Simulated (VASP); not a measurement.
# Fe (P6_3/mmc) in VASP: notebook, part 3 of 3

VASP 6.6.1. The steps go on from the part before.

## 5. Electric field gradients, PBE (equal xx and yy strain of -1 %)

INCAR

```
SYSTEM = Fe
PREC     = Accurate       ! precision mode
ENCUT    = 520            ! plane-wave cutoff, eV
EDIFF    = 1E-8           ! SCF threshold, eV
ISMEAR   = -1             ! smearing method
SIGMA    = 0.08           ! smearing width, eV
LREAL    = .FALSE.        ! projectors in reciprocal space
LASPH    = .TRUE.         ! aspherical terms in the spheres
NELM     = 120            ! most SCF steps
ALGO     = Normal         ! electronic algorithm
ISIF     = 2              ! what is computed and relaxed
LWAVE    = .FALSE.        ! write WAVECAR
LCHARG   = .FALSE.        ! write CHGCAR
GGA      = PE             ! functional
LEFG     = .TRUE.       
NBANDS   = 15             ! bands
GGA_COMPAT= .FALSE.
```

KPOINTS

```
regular mesh
0
G
  17 17 10
  0 0 0
```

POSCAR

```
Fe
1.0
    2.4098160095      0.0000000000      0.0000000000
   -1.2049080047      2.0869618826      0.0000000000
    0.0000000000      0.0000000000      3.8419344700
Fe
2
Direct
    0.3333333333      0.6666666667      0.2500000000
    0.6666666667      0.3333333333      0.7500000000
```

Potentials or basis: VASP PAW PBE potentials, release 64 (Fe).

Run with:

```sh
$ cat potpaw_PBE.64/Fe/POTCAR > POTCAR
$ mpirun -np 1 vasp_std > vasp.out
```

OUTCAR:

```text
SYSTEM = Fe
   PREC = Accurate
   ENCUT = 520
   EDIFF = 1E-8
   ISMEAR = -1
   LREAL = .FALSE.
   LASPH = .TRUE.
   NELM = 120
   ISIF = 2
   GGA = PE

 ion  position               nearest neighbor table
   1  0.333  0.667  0.250-   2 2.37   2 2.37   2 2.37   2 2.37   2 2.37   2 2.37
   2  0.667  0.333  0.750-   1 2.37   1 2.37   1 2.37   1 2.37   1 2.37   1 2.37

  LATTYP: Found a hexagonal cell.
 ALAT       =     2.4098160095
 C/A-ratio  =     1.5942853956

  Lattice vectors:

 A1 = (   2.4098160095,   0.0000000000,   0.0000000000)
 A2 = (  -1.2049080047,   2.0869618826,   0.0000000000)
[... 647 lines left out ...]
  free  energy   TOTEN  =       -16.2799996185 eV

  energy  without entropy=      -16.2276521870  energy(sigma->0) =      -16.25382590

 Electric field gradients (V/A^2)
---------------------------------------------------------------------
 ion       V_xx      V_yy      V_zz      V_xy      V_xz      V_yz
---------------------------------------------------------------------
   1       2.763     2.764    -5.527     0.001     0.000    -0.000
   2       2.763     2.764    -5.527     0.001    -0.000     0.000
---------------------------------------------------------------------

 Electric field gradients after diagonalization (V/A^2)
 (convention: |V_zz| > |V_xx| > |V_yy|)
----------------------------------------------------------------------
 ion       V_xx      V_yy      V_zz     asymmetry (V_yy - V_xx)/ V_zz
----------------------------------------------------------------------
   1       2.764     2.762    -5.527       0.000
   2       2.764     2.762    -5.527       0.000
----------------------------------------------------------------------

           NMR quadrupolar parameters

 Cq : quadrupolar parameter    Cq=e*Q*V_zz/h
 eta: asymmetry parameters     (V_yy - V_xx)/ V_zz
 Q  : nuclear electric quadrupole moment in mb (millibarn)
----------------------------------------------------------------------
 ion       Cq(MHz)       eta       Q (mb)
----------------------------------------------------------------------
   1      -0.013       0.000       1.000
   2      -0.013       0.000       1.000
----------------------------------------------------------------------
```

OSZICAR:

```text
N       E                     dE             d eps       ncg     rms          rms(c)
DAV:   1     0.747672124579E+02    0.74767E+02   -0.72816E+03  6092   0.146E+03
DAV:   2    -0.173223716280E+02   -0.92090E+02   -0.82311E+02  5940   0.244E+02
DAV:   3    -0.193469556893E+02   -0.20246E+01   -0.19398E+01  7158   0.519E+01
DAV:   4    -0.193592955648E+02   -0.12340E-01   -0.12338E-01  7004   0.347E+00
DAV:   5    -0.193594532017E+02   -0.15764E-03   -0.15764E-03  7368   0.388E-01    0.182E+01
DAV:   6    -0.164683544269E+02    0.28911E+01   -0.11112E+01  6682   0.725E+01    0.198E+00
DAV:   7    -0.163204486999E+02    0.14791E+00   -0.66928E-01  7151   0.162E+01    0.113E+00
DAV:   8    -0.162909428774E+02    0.29506E-01   -0.45231E-03  9062   0.103E+00    0.526E-01
DAV:   9    -0.162800312897E+02    0.10912E-01   -0.19484E-03  8969   0.514E-01    0.726E-02
DAV:  10    -0.162800065150E+02    0.24775E-04   -0.13730E-04  7677   0.209E-01    0.325E-02
DAV:  11    -0.162799978725E+02    0.86425E-05   -0.88198E-06  7944   0.668E-02    0.438E-03
DAV:  12    -0.162799990132E+02   -0.11406E-05   -0.48165E-07  6633   0.814E-03    0.204E-03
DAV:  13    -0.162799995228E+02   -0.50958E-06   -0.53157E-09  5491   0.111E-03    0.174E-04
DAV:  14    -0.162799996238E+02   -0.10103E-06   -0.16849E-09  3733   0.381E-04    0.458E-05
DAV:  15    -0.162799996185E+02    0.52546E-08   -0.21101E-10  3488   0.175E-04
   1 F= -.16280000E+02 E0= -.16253826E+02  d E =-.523474E-01
```

Run time: 54 s. Hardware: 1 thread of Intel Xeon 6975P-C, shared host; peak memory 0.17 GiB.

Results:

* Free energy: -16.2800 eV
* Pressure: 17.1 GPa
* Band gap on the k mesh: zero (band 8 reaches 8.46 eV, above the bottom of band 9 at 6.46 eV)

Stress tensor (GPa, compression positive):
```
18.33  0.00  0.00
 0.00 18.33  0.00
 0.00  0.00 14.60
```

Electric field gradients, principal values (V/Å²):
```
atom  least  middle  greatest (by size)
1 Fe  2.762   2.764              -5.527
2 Fe  2.762   2.764              -5.527
```

Caveat: the cell differs from its parent crystal (equal xx and yy strain of -1 %); without QUAD_EFG the Cq values of the log hold for a quadrupole moment of 1 mb, not for the nuclei; the run has no spin polarisation.

## 6. Overview

```csv
cell,gap on the mesh (eV),pressure (GPa)
"a = 2.434, b = 2.434, c = 3.842 Å, angles 90.0, 90.0, 120.0°, 2 atoms",none,10.1
"a = 2.361, b = 2.361, c = 3.842 Å, angles 90.0, 90.0, 120.0°, 2 atoms",none,33.5
"a = 2.410, b = 2.410, c = 3.842 Å, angles 90.0, 90.0, 120.0°, 2 atoms",none,17.1
```

Alike in all rows: task electric field gradients; level PBE; potentials or basis VASP PAW PBE potentials, release 64 (Fe); no spin polarisation; k mesh 17 × 17 × 10; cutoff (eV) 520; smearing fermi-dirac 0.08 eV.

Caveats: the run has no spin polarisation.

Total energies depend on the potentials used, so only differences within one code and one set of settings carry meaning.
